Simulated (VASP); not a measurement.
# K8Mg8F25 (a cell with a defect) in VASP: single point with PBEsol

Aim: the single point of K8Mg8F25 (a cell with a defect) with PBEsol.

All numbers are computed with VASP 6.6.1; they aren't measurements. Logs are shortened: lines on timing, memory, paths and dates and some standing lists are left out, and cuts for length are marked.

## Step 1: The cell of the first run

The cell holds a defect, 41 atoms: a = 7.983 Å, b = 7.983 Å, c = 7.983 Å, α = 90.00°, β = 90.00°, γ = 90.00°.

## Step 2: Single point, PBEsol

The input, INCAR:

```
ALGO = Normal ; EDIFF = 1E-6
ENCUT = 520 ; GGA = PS
GGA_COMPAT = False ; ISIF = 2
ISMEAR = -1 ; ISYM = 0
LASPH = True ; LCHARG = False
LREAL = Auto ; LWAVE = False
NBANDS = 158 ; NELECT = 264.0
NELM = 120 ; PREC = Accurate
SIGMA = 0.05
```

The input, KPOINTS:

```
Automatic mesh
0
Gamma
  1 1 1
  0.25 0.25 0.25
```

The input, POSCAR:

```
K8Mg8F25
1.0
    7.9825440000      0.0000000000      0.0000000000
    0.0000000000      7.9825440000      0.0000000000
    0.0000000000      0.0000000000      7.9825440000
K Mg F
8 8 25
Direct
    0.9996850000      0.9878610000      0.0151050000
    0.9994600000      0.9880570000      0.4969460000
    0.9997470000      0.5124860000      0.0152600000
    0.9996000000      0.5123740000      0.4970830000
    0.4994670000      0.0176880000      0.9925020000
    0.4997440000      0.0181790000      0.5194970000
    0.4996720000      0.4827220000      0.9924240000
    0.4999850000      0.4823820000      0.5194490000
    0.2500740000      0.2502100000      0.2559980000
    0.2440150000      0.2502300000      0.7560460000
    0.2812640000      0.7501900000      0.2562270000
    0.2475540000      0.7502080000      0.7559940000
    0.7491420000      0.2501660000      0.2559890000
    0.7553050000      0.2501660000      0.7560980000
    0.7187940000      0.7501810000      0.2562230000
    0.7516420000      0.7501600000      0.7561790000
    0.2480880000      0.2503110000      0.0057750000
    0.2478920000      0.2500790000      0.5062640000
    0.2190370000      0.7500990000      0.0006780000
    0.2183270000      0.7503730000      0.5114530000
    0.7512130000      0.2501930000      0.0057950000
    0.7515740000      0.2500690000      0.5063200000
    0.7804660000      0.7500730000      0.0005120000
    0.7803500000      0.7501550000      0.5117890000
    0.9996510000      0.2502240000      0.2558950000
    0.9996590000      0.2501510000      0.7561400000
    0.9987310000      0.7501440000      0.2560500000
    0.9996860000      0.7501780000      0.7562310000
    0.4995580000      0.2500630000      0.2560920000
    0.4996270000      0.2502220000      0.7560490000
    0.4999420000      0.7501960000      0.1172980000
    0.4995560000      0.7500640000      0.7563800000
    0.2581040000      0.0019190000      0.2559070000
    0.2513080000      0.0032750000      0.7560720000
    0.2582320000      0.4984680000      0.2561550000
    0.2512760000      0.4971710000      0.7558430000
    0.7409990000      0.0020690000      0.2560640000
    0.7479190000      0.0032020000      0.7560480000
    0.7408030000      0.4982560000      0.2561860000
    0.7480520000      0.4971010000      0.7559720000
    0.4994830000      0.7502950000      0.3957000000
```

Potentials or basis: VASP PAW PBE potentials, release 64 (K_sv, Mg, F).

Started as:

```bash
> cat potpaw_PBE.64/K_sv/POTCAR potpaw_PBE.64/Mg/POTCAR potpaw_PBE.64/F/POTCAR > POTCAR
> mpirun -np 1 vasp_std > vasp.out
```

OUTCAR:

```text
EDIFF = 1E-6
   ENCUT = 520
   GGA = PS
   ISIF = 2
   ISMEAR = -1
   ISYM = 0
   LASPH = True
   LREAL = Auto
   NELECT = 264.0
   NELM = 120
   PREC = Accurate

 ion  position               nearest neighbor table
   1  1.000  0.988  0.015-  23 2.58  19 2.58  27 2.70  28 2.81  33 2.82  37 2.82  25 2.84  12 3.43
                            16 3.43   9 3.48  13 3.48  15 3.51  11 3.52  14 3.53  10 3.53   3 3.79
   2  0.999  0.988  0.497-  20 2.58  24 2.58  27 2.70  28 2.81  37 2.82  33 2.82  25 2.84  16 3.44
                            12 3.44  13 3.47   9 3.48  15 3.51  11 3.52  14 3.53  10 3.53   4 3.80
   3  1.000  0.512  0.015-  23 2.58  19 2.58  27 2.70  28 2.81  35 2.82  39 2.83  25 2.84  12 3.43
                            16 3.43   9 3.47  13 3.48  15 3.51  11 3.51  10 3.53  14 3.53   1 3.79
   4  1.000  0.512  0.497-  20 2.58  24 2.58  27 2.70  28 2.81  35 2.82  39 2.82  25 2.84  12 3.43
                            16 3.43   9 3.48  13 3.48  15 3.51  11 3.52  10 3.53  14 3.53   2 3.80
   5  0.499  0.018  0.993-  31 2.36  30 2.65  17 2.74  21 2.74  34 2.74  38 2.74  29 2.81  32 2.85
                            33 2.85  37 2.86  10 3.34  14 3.34   9 3.44  13 3.44  11 3.47  15 3.47
   6  0.500  0.018  0.519-  41 2.36  30 2.65  22 2.73  18 2.73  38 2.74  34 2.74  29 2.80  37 2.85
                            32 2.86  33 2.86  14 3.34  10 3.34  13 3.44   9 3.44  11 3.47  15 3.47
   7  0.500  0.483  0.992-  31 2.36  30 2.65  17 2.74  21 2.74  40 2.74  36 2.74  29 2.81  32 2.85
                            39 2.86  35 2.86  14 3.34  10 3.34  13 3.44   9 3.44  11 3.47  15 3.47
   8  0.500  0.482  0.519-  41 2.36  30 2.65  22 2.74  18 2.74  40 2.74  36 2.74  29 2.80  39 2.85
                            32 2.85  35 2.86  14 3.34  10 3.34  13 3.44   9 3.44  11 3.47  15 3.47
   9  0.250  0.250  0.256-  35 1.98  33 1.98  29 1.99  17 2.00  18 2.00  25 2.00   6 3.44   5 3.44
[... 9 lines left out ...]
  14  0.755  0.250  0.756-  26 1.95  40 1.97  38 1.97  21 1.99  22 1.99  30 2.04   6 3.34   8 3.34
                             7 3.34   5 3.34   2 3.53   4 3.53   1 3.53   3 3.53
  15  0.719  0.750  0.256-  37 2.02  39 2.02  31 2.07  41 2.07  24 2.10  23 2.10  27 2.23   8 3.47
                             6 3.47   7 3.47   5 3.47  11 3.49   2 3.51   4 3.51   3 3.51   1 3.51
  16  0.752  0.750  0.756-  23 1.96  24 1.96  28 1.98  32 2.01  38 2.02  40 2.02   1 3.43   4 3.43
                             3 3.43   2 3.44   7 3.49   5 3.49   8 3.49   6 3.49
  17  0.248  0.250  0.006-  10 1.99   9 2.00   5 2.74   7 2.74
  18  0.248  0.250  0.506-  10 1.99   9 2.00   6 2.73   8 2.74
  19  0.219  0.750  0.001-  12 1.97  11 2.10   3 2.58   1 2.58
  20  0.218  0.750  0.511-  12 1.97  11 2.10   2 2.58   4 2.58
  21  0.751  0.250  0.006-  14 1.99  13 2.00   7 2.74   5 2.74
  22  0.752  0.250  0.506-  14 1.99  13 2.00   6 2.73   8 2.74
  23  0.780  0.750  0.001-  16 1.96  15 2.10   3 2.58   1 2.58
  24  0.780  0.750  0.512-  16 1.96  15 2.10   4 2.58   2 2.58
  25  1.000  0.250  0.256-   9 2.00  13 2.00   3 2.84   1 2.84   2 2.84   4 2.84
  26  1.000  0.250  0.756-  14 1.95  10 1.95
  27  0.999  0.750  0.256-  15 2.23  11 2.26   3 2.70   1 2.70   4 2.70   2 2.70
  28  1.000  0.750  0.756-  12 1.98  16 1.98   1 2.81   3 2.81   4 2.81   2 2.81
  29  0.500  0.250  0.256-   9 1.99  13 1.99   6 2.80   8 2.80   5 2.81   7 2.81
  30  0.500  0.250  0.756-  10 2.04  14 2.04   6 2.65   8 2.65   7 2.65   5 2.65
  31  0.500  0.750  0.117-  11 2.07  15 2.07   5 2.36   7 2.36
  32  0.500  0.750  0.756-  12 2.01  16 2.01   7 2.85   5 2.85   8 2.85   6 2.86
  33  0.258  0.002  0.256-   9 1.98  11 2.02   1 2.82   2 2.82   5 2.85   6 2.86
  34  0.251  0.003  0.756-  10 1.97  12 2.02   5 2.74   6 2.74
  35  0.258  0.498  0.256-   9 1.98  11 2.02   3 2.82   4 2.82   8 2.86   7 2.86
  36  0.251  0.497  0.756-  10 1.97  12 2.02   7 2.74   8 2.74
  37  0.741  0.002  0.256-  13 1.98  15 2.02   2 2.82   1 2.82   6 2.85   5 2.86
  38  0.748  0.003  0.756-  14 1.97  16 2.02   6 2.74   5 2.74
  39  0.741  0.498  0.256-  13 1.98  15 2.02   4 2.82   3 2.83   8 2.85   7 2.86
  40  0.748  0.497  0.756-  14 1.97  16 2.02   8 2.74   7 2.74
  41  0.499  0.750  0.396-  11 2.07  15 2.07   6 2.36   8 2.36

IMPORTANT INFORMATION: All symmetrisations will be switched off!
NOSYMM: (Re-)initialisation of all symmetry stuff for point group C_1.

----------------------------------------------------------------------------------------

                                     Primitive cell

  volume of cell :     508.6558

  direct lattice vectors                    reciprocal lattice vectors
     7.982544000  0.000000000  0.000000000     0.125273346  0.000000000  0.000000000
     0.000000000  7.982544000  0.000000000     0.000000000  0.125273346  0.000000000
     0.000000000  0.000000000  7.982544000     0.000000000  0.000000000  0.125273346

  length of vectors
     7.982544000  7.982544000  7.982544000     0.125273346  0.125273346  0.125273346

  position of ions in fractional coordinates (direct lattice)
     0.999685000  0.987861000  0.015105000
     0.999460000  0.988057000  0.496946000
     0.999747000  0.512486000  0.015260000
     0.999600000  0.512374000  0.497083000
     0.499467000  0.017688000  0.992502000
     0.499744000  0.018179000  0.519497000
[... 33 lines left out ...]
     0.748052000  0.497101000  0.755972000
     0.499483000  0.750295000  0.395700000

  ion indices of the primitive-cell ions
   primitive index   ion index
[... 59 lines left out ...]

  Shift w.r.t. Gamma in fractional coordinates (k-lattice)
     0.250000000  0.250000000  0.250000000

 Subroutine IBZKPT returns following result:
 ===========================================

 Found      4 irreducible k-points:

 Following reciprocal coordinates:
            Coordinates               Weight
  0.250000  0.250000  0.250000      2.000000
 -0.250000  0.250000  0.250000      2.000000
 -0.250000 -0.250000  0.250000      2.000000
  0.250000 -0.250000  0.250000      2.000000
   k-points           NKPTS =      4   k-points in BZ     NKDIM =      4   number of bands    NBANDS=    158
   number of dos      NEDOS =    301   number of ions     NIONS =     41
   total plane-waves  NPLWV = 216000
   dimension x,y,z NGX =    60 NGY =   60 NGZ =   60
   dimension x,y,z NGXF=   120 NGYF=  120 NGZF=  120
   ions per type =               8   8  25
   NGX,Y,Z   is equivalent  to a cutoff of  12.50, 12.50, 12.50 a.u.
   NGXF,Y,Z  is equivalent  to a cutoff of  24.99, 24.99, 24.99 a.u.
 SYSTEM =  unknown system
   PREC   = accura    normal or accurate (medium, high low for compatibility)
   ISTART =      0    job   : 0-new  1-cont  2-samecut
   ICHARG =      2    charge: 1-file 2-atom 10-const
   ISPIN  =      1    spin polarized calculation?
   LNONCOLLINEAR =      F non collinear calculations
   LSORBIT =      F    spin-orbit coupling
   LASPH  =      T    aspherical Exc in radial PAW
   ENCUT  =  520.0 eV  38.22 Ry    6.18 a.u.  14.84 14.84 14.84*2*pi/ulx,y,z
   NELM   =    120;   NELMIN=  2; NELMDL= -5     # of ELM steps
   EDIFF  = 0.1E-05   stopping-criterion for ELM
   LREAL  =      T    real-space projection
   EDIFFG = 0.1E-04   stopping-criterion for IOM
   NSW    =      0    number of steps for IOM
   IBRION =     -1    ionic relax: 0-MD 1-quasi-New 2-CG
   NFREE  =      0    steps in history (QN), initial steepest desc. (CG)
   ISIF   =      2    stress and relaxation
   ISYM   =      0    0-nonsym 1-usesym 2-fastsym
   POTIM  = 0.5000    time-step for ionic-motion
   TEBEG  =    0.0;   TEEND  =   0.0 temperature during run
   PSTRESS=    0.0 pullay stress
   NELECT =     264.0000    total number of electrons
   NUPDOWN=      -1.0000    fix difference up-down
   EMIN   =  10.00;   EMAX   =-10.00  energy-range for DOS
   EFERMI =   0.00;   METHOD = LEGACY
   ISMEAR =    -1;   SIGMA  =   0.05  broadening in eV -4-tet -1-fermi 0-gaus
   EFERMI_NEDOS =   21; number of points for ismear=-14 and -15
   IALGO  =     38    algorithm
   IMIX   =      4    mixing-type and parameters
     AMIX     =   0.40;   BMIX     =  1.00
     AMIX_MAG =   1.60;   BMIX_MAG =  1.00
  volume/ion in A,a.u.               =      12.41        83.72
  Fermi-wavevector in a.u.,A,eV,Ry     =   1.315633  2.486186 23.550197  1.730891
  Thomas-Fermi vector in A             =   2.445802
   LORBIT       =      0    0 simple, 1 ext, 2 COOP (PROOUT), +10 PAW based schemes
   GGA     = PS    functional components
   LHFCALC =     F    Hartree Fock is set to
   AEXX    =    0.0000 exact exchange contribution
   IVDW    =     0    specifies the selected vdW correction
   LEPSILON=     F    determine dielectric tensor
   LRPA    =     F    only Hartree local field effects (RPA)
 non-spin polarized calculation
  energy-cutoff  :      520.00
  volume of cell :      508.66
 maximum number of plane-waves:     13679
   NGX = 29   NGY = 29   NGZ = 29

 number of electron     263.9999829 magnetization

 Free energy of the ion-electron system (eV)
  ---------------------------------------------------
  ext. energy  EPLUGINS =         0.00000000
  ---------------------------------------------------
  free energy    TOTEN  =      -202.95682503 eV

  energy without entropy =     -202.95682503  energy(sigma->0) =     -202.95682503

 E-fermi :   0.9881     XC(G=0): -10.0638

 val. band max:       -0.2392467468   @ k =   0.2500  -0.2500   0.2500
 cond. band min:       6.2557376028   @ k =   0.2500  -0.2500   0.2500
 fundamental gap:      6.4949843496
 Fermi energy:         0.9880819614

 k-point     1 :       0.2500    0.2500    0.2500
  band No.  band energies     occupation
      1     -27.0329      2.00000
      2     -27.0166      2.00000
      3     -27.0087      2.00000
      4     -27.0021      2.00000
      5     -26.9943      2.00000
      6     -26.9884      2.00000
[... 577 lines left out ...]
    143       9.1132      0.00000
    144       9.2017      0.00000
 [bands above 144 left out]

------------------------ aborting loop because EDIFF is reached ----------------------------------------

  FORCE on cell =-STRESS in cart. coord.  units (eV):
  Direction    XX          YY          ZZ          XY          YZ          ZX
  --------------------------------------------------------------------------------------
  -------------------------------------------------------------------------------------
  Total        9.1880061     10.3181924     11.6128266     -0.0053008      0.0048901      0.0149114
  in kB       28.9406241     32.5005149     36.5783878     -0.0166967      0.0154029      0.0469682
  external PRESSURE =      32.6731756 kB  Pullay stress =       0.0000000 kB

 VOLUME and BASIS-vectors are now :
 -----------------------------------------------------------------------------
  energy-cutoff  :      520.00
  volume of cell :      508.66
      direct lattice vectors                 reciprocal lattice vectors
     7.982544000  0.000000000  0.000000000     0.125273346  0.000000000  0.000000000
     0.000000000  7.982544000  0.000000000     0.000000000  0.125273346  0.000000000
     0.000000000  0.000000000  7.982544000     0.000000000  0.000000000  0.125273346

 POSITION                                       TOTAL-FORCE (eV/Angst)
 -----------------------------------------------------------------------------------
      7.98003      7.88564      0.12058        -0.000293      0.017255     -0.004197
      7.97823      7.88721      3.96689         0.000767      0.019544     -0.001449
      7.98052      4.09094      0.12181        -0.001339     -0.020767     -0.006368
      7.97935      4.09005      3.96799        -0.000850     -0.019504     -0.001790
      3.98702      0.14120      7.92269         0.002570      0.018269     -0.000449
      3.98923      0.14511      4.14691        -0.001987      0.014469      0.007346
[... 33 lines left out ...]
      5.97136      3.96813      6.03458         0.003021     -0.000037      0.000517
      3.98715      5.98926      3.15869         0.001107      0.000218     -0.050693
 -----------------------------------------------------------------------------------
    total drift:                               -0.005354      0.001818     -0.002703

  FREE ENERGIE OF THE ION-ELECTRON SYSTEM (eV)
  ---------------------------------------------------
  free  energy   TOTEN  =      -202.9568250277 eV

  energy  without entropy=     -202.9568250277  energy(sigma->0) =     -202.95682503
```

Run time: 9.2 min. Hardware: 1 thread of Intel Xeon 8481C, shared host; peak memory 0.6 GiB.

What came out:

* Free energy: -202.9568 eV
* Largest force: 0.054 eV/Å

Forces in eV/Å, atoms in the order of the input:
```
K    0.000  0.017 -0.004
K    0.001  0.020 -0.001
K   -0.001 -0.021 -0.006
K   -0.001 -0.020 -0.002
K    0.003  0.018  0.000
K   -0.002  0.014  0.007
K    0.000 -0.016 -0.001
K   -0.004 -0.016  0.008
Mg   0.003 -0.002  0.000
Mg  -0.007 -0.001 -0.002
Mg  -0.009  0.002  0.002
Mg  -0.004  0.000 -0.002
Mg  -0.003 -0.001  0.000
Mg   0.005 -0.002  0.001
Mg   0.001  0.001  0.000
Mg   0.006  0.000 -0.003
F   -0.008  0.000  0.000
F   -0.004  0.001 -0.001
F    0.018  0.001  0.000
F    0.030 -0.002  0.001
F    0.006 -0.001  0.001
F    0.001  0.001 -0.001
F   -0.017  0.000 -0.001
F   -0.018  0.000  0.001
F   -0.002  0.001  0.003
F   -0.001  0.000  0.003
F    0.007 -0.001  0.001
F   -0.005  0.001  0.001
F    0.001  0.002  0.002
F    0.001  0.001  0.000
F   -0.003  0.001  0.054
F    0.001  0.001 -0.003
F    0.001  0.001 -0.003
F   -0.002 -0.005  0.001
F    0.001  0.001 -0.002
F   -0.002  0.002 -0.001
F   -0.003 -0.002 -0.001
F    0.006  0.000  0.000
F    0.001  0.001 -0.001
F    0.003  0.000  0.001
F    0.001  0.000 -0.051
```

Caveat: the cell carries a net charge on a neutralising background, which shifts energy and pressure; the cell is charged against a uniform background, so pressure and absolute levels hang on convention; the PAW data sets were made with another functional, which shifts forces and pressure a little.
